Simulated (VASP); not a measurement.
Wanted: the native input for a VASP 6.6.1 run.

| Item | Value |
| --- | --- |
| Task | single point |
| Functional | PBE |
| Potentials or basis | VASP PAW PBE potentials, release 64 (Zn, Sn_d, N) |
| Cutoff | 600 eV |
| k mesh | 6 × 6 × 3 |
| Occupations | gaussian, width 0.2 eV |
| Spin | no spin polarisation |
| Dipole correction | no |
| Further INCAR settings | ALGO = Normal; EDIFF = 1e-06; NBANDS = 30 |

The structure of ZnSn2N lies in POSCAR:

```
ZnSn2N
1.0
    3.3306834715      0.0000000000      0.0000000000
    0.0000000000      3.3306834715      0.0000000000
    0.0000000000      0.0000000000      7.2053252366
Zn Sn N
1 2 1
Direct
    0.5000000000      0.5000000000     -0.0217011454
    0.0000000000      0.0000000000      0.2163041188
    0.5000000000      0.5000000000      0.6047060054
    0.0000000000      0.0000000000      0.5206328711
```

The cell was generated, and may not be a known phase.

These files were run (other wordings do the same):

INCAR

```
SYSTEM = ZnSn2N
PREC = Accurate ; ENCUT = 600
EDIFF = 1E-6 ; ISMEAR = 0
SIGMA = 0.2 ; LREAL = .FALSE.
LASPH = .TRUE. ; NELM = 120
ALGO = Normal ; ISIF = 2
LWAVE = .FALSE. ; LCHARG = .TRUE.
GGA = PE ; LELF = .TRUE.
LVHAR = .TRUE. ; NBANDS = 30
GGA_COMPAT = .FALSE.
```

KPOINTS

```
regular mesh
0
G
  6 6 3
  0 0 0
```

Potentials or basis: VASP PAW PBE potentials, release 64 (Zn, Sn_d, N).

Launch:

```console
$ cat potpaw_PBE.64/Zn/POTCAR potpaw_PBE.64/Sn_d/POTCAR potpaw_PBE.64/N/POTCAR > POTCAR
$ mpirun -np 1 vasp_std > vasp.out
```

Results of the run:

The pressure is 0.0 GPa and the largest force is 0.060 eV/Å. The band gap on the k mesh is zero (an odd number of electrons rules out a gap without spin polarisation).

Caveat: spin-orbit coupling is left out, which moves the levels of the heavy elements.

Wall time 67 s on 1 thread of Intel(R) Xeon(R) Processor (Emerald Rapids), on a shared host, peak memory 0.24 GiB.
